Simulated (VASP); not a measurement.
# ScGa3N2 (Pmmm) in VASP: single point with PBE

Aim: the single point of ScGa3N2 with PBE.

All numbers are computed with VASP 6.6.1; they aren't measurements. Logs are shortened: lines on timing, memory, paths and dates and some standing lists are left out, and cuts for length are marked.

**1. The cell of the first run**

The structure is orthorhombic, space group Pmmm (No. 47). Conventional cell: a = 4.222 Å, b = 4.939 Å, c = 5.500 Å, α = 90.00°, β = 90.00°, γ = 90.00°. Sc (site symmetry mmm) has 4 N at 2.54 Å within 3.4 Å. Within 3.0 Å of Ga (site symmetry m2m) lie 4 Ga at 2.31 to 2.63 Å. Ga (site symmetry mmm) has 2 N at 2.14 Å and 4 Ga at 2.49 Å within 2.8 Å. Within 1.6 Å of N (site symmetry mm2) lie 1 N at 1.21 Å.

The cell was generated, and may not be a known phase.

**2. Single point, PBE**

The input, INCAR:

```
SYSTEM = ScGa3N2
ALGO = Normal
EDIFF = 1E-6
ENCUT = 600
GGA = PE
GGA_COMPAT = .False.
ISIF = 2
ISMEAR = 0
LASPH = .True.
LCHARG = .False.
LREAL = .False.
LWAVE = .False.
NBANDS = 39
NELM = 120
PREC = Accurate
SIGMA = 0.15
```

The input, KPOINTS:

```
k-points
0
Gamma
  3 3 2
  0 0 0
```

The input, POSCAR:

```
ScGa3N2
1.0
    5.5003191941      0.0000000000      0.0000000000
    0.0000000000      4.2218225986      0.0000000000
    0.0000000000      0.0000000000      4.9385035319
Sc Ga N
1 3 2
Direct
    0.0000000000      0.0000000000      0.5000000000
    0.5000000000      0.5000000000      0.7334441433
    0.5000000000      0.5000000000      0.2665558567
    0.5000000000      0.0000000000      0.0000000000
    0.8896264837      0.0000000000      0.0000000000
    0.1103735163      0.0000000000      0.0000000000
```

Potentials or basis: VASP PAW PBE potentials, release 64 (Sc_sv, Ga_d, N).

Launch:

```bash
$ cat potpaw_PBE.64/Sc_sv/POTCAR potpaw_PBE.64/Ga_d/POTCAR potpaw_PBE.64/N/POTCAR > POTCAR
$ mpirun -np 1 vasp_std > vasp.out
```

OUTCAR:

```text
SYSTEM = ScGa3N2
   EDIFF = 1E-6
   ENCUT = 600
   GGA = PE
   ISIF = 2
   ISMEAR = 0
   LASPH = .True.
   LREAL = .False.
   NELM = 120
   PREC = Accurate

 ion  position               nearest neighbor table
   1  0.000  0.000  0.500-   5 2.54   6 2.54   5 2.54   6 2.54
   2  0.500  0.500  0.733-   3 2.31   4 2.49   4 2.49   3 2.63
   3  0.500  0.500  0.267-   2 2.31   4 2.49   4 2.49   2 2.63
   4  0.500  0.000  0.000-   5 2.14   6 2.14   2 2.49   3 2.49   2 2.49   3 2.49
   5  0.890  0.000  0.000-   6 1.21   4 2.14   1 2.54   1 2.54
   6  0.110  0.000  0.000-   5 1.21   4 2.14   1 2.54   1 2.54

  LATTYP: Found a simple orthorhombic cell.
 ALAT       =     4.2218225986
 B/A-ratio  =     1.1697562881
 C/A-ratio  =     1.3028304875

  Lattice vectors:

 A1 = (   0.0000000000,   4.2218225986,   0.0000000000)
 A2 = (   0.0000000000,   0.0000000000,   4.9385035319)
 A3 = (   5.5003191941,   0.0000000000,   0.0000000000)

Analysis of symmetry for initial positions (statically):
=====================================================================
 Subroutine PRICEL returns:
 Original cell was already a primitive cell.

 Routine SETGRP: Setting up the symmetry group for a
 simple orthorhombic supercell.

 Subroutine GETGRP returns: Found  8 space group operations
 (whereof  8 operations were pure point group operations)
 out of a pool of  8 trial point group operations.

The static configuration has the point symmetry D_2h.

Analysis of symmetry for dynamics (positions and initial velocities):
=====================================================================
 Subroutine PRICEL returns:
 Original cell was already a primitive cell.

 Routine SETGRP: Setting up the symmetry group for a
 simple orthorhombic supercell.

 Subroutine GETGRP returns: Found  8 space group operations
 (whereof  8 operations were pure point group operations)
 out of a pool of  8 trial point group operations.

The dynamic configuration has the point symmetry D_2h.

 Subroutine INISYM returns: Found  8 space group operations
 (whereof  8 operations are pure point group operations),
 and found     1 'primitive' translations

----------------------------------------------------------------------------------------

                                     Primitive cell

  volume of cell :     114.6788

  direct lattice vectors                    reciprocal lattice vectors
     5.500319194  0.000000000  0.000000000     0.181807631  0.000000000  0.000000000
     0.000000000  4.221822599  0.000000000     0.000000000  0.236864524  0.000000000
     0.000000000  0.000000000  4.938503532     0.000000000  0.000000000  0.202490490

  length of vectors
     5.500319194  4.221822599  4.938503532     0.181807631  0.236864524  0.202490490

  position of ions in fractional coordinates (direct lattice)
     0.000000000  0.000000000  0.500000000
     0.500000000  0.500000000  0.733444143
     0.500000000  0.500000000  0.266555857
     0.500000000  0.000000000  0.000000000
     0.889626484  0.000000000  0.000000000
     0.110373516  0.000000000  0.000000000

  ion indices of the primitive-cell ions
   primitive index   ion index
                 1           1
                 2           2
                 3           3
                 4           4
                 5           5
                 6           6

----------------------------------------------------------------------------------------

 KPOINTS: k-points

Automatic generation of k-mesh.
 Grid dimensions read from file:
 generate k-points for:    3    3    2

 Generating k-lattice:

  Cartesian coordinates                     Fractional coordinates (reciprocal lattice)
     0.060602544  0.000000000  0.000000000     0.333333333  0.000000000  0.000000000
     0.000000000  0.078954841  0.000000000     0.000000000  0.333333333  0.000000000
     0.000000000  0.000000000  0.101245245     0.000000000  0.000000000  0.500000000

  Length of vectors
     0.060602544  0.078954841  0.101245245

  Shift w.r.t. Gamma in fractional coordinates (k-lattice)
     0.000000000  0.000000000  0.000000000

 Subroutine IBZKPT returns following result:
 ===========================================

 Found      8 irreducible k-points:

 Following reciprocal coordinates:
            Coordinates               Weight
  0.000000  0.000000  0.000000      1.000000
  0.333333  0.000000  0.000000      2.000000
  0.000000  0.333333  0.000000      2.000000
  0.333333  0.333333  0.000000      4.000000
  0.000000  0.000000  0.500000      1.000000
  0.333333  0.000000  0.500000      2.000000
  0.000000  0.333333  0.500000      2.000000
  0.333333  0.333333  0.500000      4.000000
   k-points           NKPTS =      8   k-points in BZ     NKDIM =      8   number of bands    NBANDS=     39
   number of dos      NEDOS =    301   number of ions     NIONS =      6
   total plane-waves  NPLWV =  69120
   dimension x,y,z NGX =    48 NGY =   36 NGZ =   40
   dimension x,y,z NGXF=    96 NGYF=   72 NGZF=   80
   ions per type =               1   3   2
   NGX,Y,Z   is equivalent  to a cutoff of  14.51, 14.18, 13.47 a.u.
   NGXF,Y,Z  is equivalent  to a cutoff of  29.02, 28.35, 26.93 a.u.
 SYSTEM =  ScGa3N2
   PREC   = accura    normal or accurate (medium, high low for compatibility)
   ISTART =      0    job   : 0-new  1-cont  2-samecut
   ICHARG =      2    charge: 1-file 2-atom 10-const
   ISPIN  =      1    spin polarized calculation?
   LNONCOLLINEAR =      F non collinear calculations
   LSORBIT =      F    spin-orbit coupling
   LASPH  =      T    aspherical Exc in radial PAW
   ENCUT  =  600.0 eV  44.10 Ry    6.64 a.u.  10.99  8.43  9.86*2*pi/ulx,y,z
   NELM   =    120;   NELMIN=  2; NELMDL= -5     # of ELM steps
   EDIFF  = 0.1E-05   stopping-criterion for ELM
   LREAL  =      F    real-space projection
   EDIFFG = 0.1E-04   stopping-criterion for IOM
   NSW    =      0    number of steps for IOM
   IBRION =     -1    ionic relax: 0-MD 1-quasi-New 2-CG
   NFREE  =      0    steps in history (QN), initial steepest desc. (CG)
   ISIF   =      2    stress and relaxation
   ISYM   =      2    0-nonsym 1-usesym 2-fastsym
   POTIM  = 0.5000    time-step for ionic-motion
   TEBEG  =    0.0;   TEEND  =   0.0 temperature during run
   PSTRESS=    0.0 pullay stress
   NELECT =      60.0000    total number of electrons
   NUPDOWN=      -1.0000    fix difference up-down
   EMIN   =  10.00;   EMAX   =-10.00  energy-range for DOS
   EFERMI =   0.00;   METHOD = LEGACY
   ISMEAR =     0;   SIGMA  =   0.15  broadening in eV -4-tet -1-fermi 0-gaus
   EFERMI_NEDOS =   21; number of points for ismear=-14 and -15
   IALGO  =     38    algorithm
   IMIX   =      4    mixing-type and parameters
     AMIX     =   0.40;   BMIX     =  1.00
     AMIX_MAG =   1.60;   BMIX_MAG =  1.00
  volume/ion in A,a.u.               =      19.11       128.98
  Fermi-wavevector in a.u.,A,eV,Ry     =   1.319160  2.492851 23.676631  1.740183
  Thomas-Fermi vector in A             =   2.449078
   LORBIT       =      0    0 simple, 1 ext, 2 COOP (PROOUT), +10 PAW based schemes
   GGA     = PE    functional components
   LHFCALC =     F    Hartree Fock is set to
   AEXX    =    0.0000 exact exchange contribution
   IVDW    =     0    specifies the selected vdW correction
   LEPSILON=     F    determine dielectric tensor
   LRPA    =     F    only Hartree local field effects (RPA)
 non-spin polarized calculation
 Gauss-broadening in eV      SIGMA  =   0.15
  energy-cutoff  :      600.00
  volume of cell :      114.68
 maximum number of plane-waves:      3844
 NGX is ok and might be reduce to    48

 number of electron      59.9999997 magnetization

 Free energy of the ion-electron system (eV)
  ---------------------------------------------------
  ext. energy  EPLUGINS =         0.00000000
  ---------------------------------------------------
  free energy    TOTEN  =       -29.81038444 eV

  energy without entropy =      -29.76146834  energy(sigma->0) =      -29.78592639

 E-fermi :   4.2534     XC(G=0):  -9.7100

 val. band max:        4.2276884813   @ k =   0.0000   0.3333   0.0000
 cond. band min:       4.3046198967   @ k =   0.3333   0.3333   0.5000
 fundamental gap:      0.0769314154
 Fermi energy:         4.2534185842

 k-point     1 :       0.0000    0.0000    0.0000
  band No.  band energies     occupation
      1     -47.0277      2.00000
      2     -25.6602      2.00000
      3     -25.6399      2.00000
      4     -25.5625      2.00000
      5     -18.4479      2.00000
      6     -11.4847      2.00000
[... 31 lines left out ...]
     38       7.2184      0.00000
     39       9.0089      0.00000

 k-point     2 :       0.3333    0.0000    0.0000
  band No.  band energies     occupation
      1     -47.0277      2.00000
      2     -25.6602      2.00000
      3     -25.6399      2.00000
      4     -25.5629      2.00000
      5     -18.4375      2.00000
      6     -11.4971      2.00000
[... 31 lines left out ...]
     38       7.2765      0.00000
     39       7.7980      0.00000

 k-point     3 :       0.0000    0.3333    0.0000
  band No.  band energies     occupation
      1     -47.0273      2.00000
      2     -25.6595      2.00000
      3     -25.6480      2.00000
      4     -25.5618      2.00000
      5     -18.4389      2.00000
      6     -11.4740      2.00000
[... 31 lines left out ...]
     38       7.2283      0.00000
     39       7.5490      0.00000

 k-point     4 :       0.3333    0.3333    0.0000
  band No.  band energies     occupation
      1     -47.0273      2.00000
      2     -25.6595      2.00000
      3     -25.6480      2.00000
      4     -25.5621      2.00000
      5     -18.4289      2.00000
      6     -11.4953      2.00000
[... 31 lines left out ...]
     38       7.2776      0.00000
     39       7.6087      0.00000

 k-point     5 :       0.0000    0.0000    0.5000
  band No.  band energies     occupation
      1     -47.0275      2.00000
      2     -25.6859      2.00000
      3     -25.6396      2.00000
      4     -25.5621      2.00000
      5     -18.3458      2.00000
      6     -11.3737      2.00000
[... 31 lines left out ...]
     38       5.9445      0.00000
     39       6.6100      0.00000

 k-point     6 :       0.3333    0.0000    0.5000
  band No.  band energies     occupation
      1     -47.0275      2.00000
      2     -25.6858      2.00000
      3     -25.6396      2.00000
      4     -25.5624      2.00000
      5     -18.3355      2.00000
      6     -11.4428      2.00000
[... 31 lines left out ...]
     38       6.7017      0.00000
     39       7.0268      0.00000

 k-point     7 :       0.0000    0.3333    0.5000
  band No.  band energies     occupation
      1     -47.0272      2.00000
      2     -25.6851      2.00000
      3     -25.6477      2.00000
      4     -25.5614      2.00000
      5     -18.3374      2.00000
      6     -11.3910      2.00000
[... 31 lines left out ...]
     38       7.2727      0.00000
     39       8.7214      0.00000

 k-point     8 :       0.3333    0.3333    0.5000
  band No.  band energies     occupation
      1     -47.0272      2.00000
      2     -25.6850      2.00000
      3     -25.6477      2.00000
      4     -25.5616      2.00000
      5     -18.3274      2.00000
      6     -11.4455      2.00000
[... 31 lines left out ...]
     38       8.6822      0.00000
     39       8.9263      0.00000

------------------------ aborting loop because EDIFF is reached ----------------------------------------

  FORCE on cell =-STRESS in cart. coord.  units (eV):
  Direction    XX          YY          ZZ          XY          YZ          ZX
  --------------------------------------------------------------------------------------
  -------------------------------------------------------------------------------------
  Total        0.5900177     -0.0763789      0.1034342      0.0000000      0.0000000      0.0000000
  in kB        8.2431339     -1.0670891      1.4450794      0.0000000      0.0000000      0.0000000
  external PRESSURE =       2.8737081 kB  Pullay stress =       0.0000000 kB

 VOLUME and BASIS-vectors are now :
 -----------------------------------------------------------------------------
  energy-cutoff  :      600.00
  volume of cell :      114.68
      direct lattice vectors                 reciprocal lattice vectors
     5.500319194  0.000000000  0.000000000     0.181807631  0.000000000  0.000000000
     0.000000000  4.221822599  0.000000000     0.000000000  0.236864524  0.000000000
     0.000000000  0.000000000  4.938503532     0.000000000  0.000000000  0.202490490

 POSITION                                       TOTAL-FORCE (eV/Angst)
 -----------------------------------------------------------------------------------
      0.00000      0.00000      2.46925         0.000000     -0.000000      0.000000
      2.75016      2.11091      3.62212         0.000000     -0.000000     -0.001742
      2.75016      2.11091      1.31639         0.000000      0.000000      0.001742
      2.75016      0.00000      0.00000         0.000000     -0.000000      0.000000
      4.89323      0.00000      0.00000        -0.346810     -0.000000      0.000000
      0.60709      0.00000      0.00000         0.346810     -0.000000      0.000000
 -----------------------------------------------------------------------------------
    total drift:                                0.000000      0.000000      0.000000

  FREE ENERGIE OF THE ION-ELECTRON SYSTEM (eV)
  ---------------------------------------------------
  free  energy   TOTEN  =       -29.8103844394 eV

  energy  without entropy=      -29.7614683382  energy(sigma->0) =      -29.78592639
```

Run time: 66 s. Hardware: 1 thread of Intel Xeon 8481C, shared host; peak memory 0.27 GiB.

What came out:

```yaml
Free_energy: -29.8104 eV
Pressure: 0.3 GPa
Largest_force: 0.347 eV/Å
Band_gap_on_the_k_mesh: zero (bands 30 and 31 overlap by 1.08 eV)
```

Forces on the atoms (eV/Å):
```
Sc   0.000  0.000  0.000
Ga   0.000  0.000 -0.002
Ga   0.000  0.000  0.002
Ga   0.000  0.000  0.000
N   -0.347  0.000  0.000
N    0.347  0.000  0.000
```

Levels at points of the mesh, in eV from the Fermi level:
```tsv
k point	band 26	band 27	band 28	band 29	band 30	band 31	band 32	band 33	band 34	band 35
(0.00, 0.00, 0.00)	-3.17	-3.12	-1.87	-1.63	-1.07	-0.63	-0.06	0.57	0.62	1.22
(0.00, 0.00, 0.50)	-5.20	-1.60	-0.74	-0.50	0.44	0.45	0.62	0.82	1.02	1.06
```

Caveat: the k points lie up to 0.64 Å⁻¹ apart, too coarse for converged energies and pressures of a metal; the standard files for N, O and F lose accuracy on very short bonds.

The gap in the log of VASP goes by the Fermi energy; the results here count the filled bands.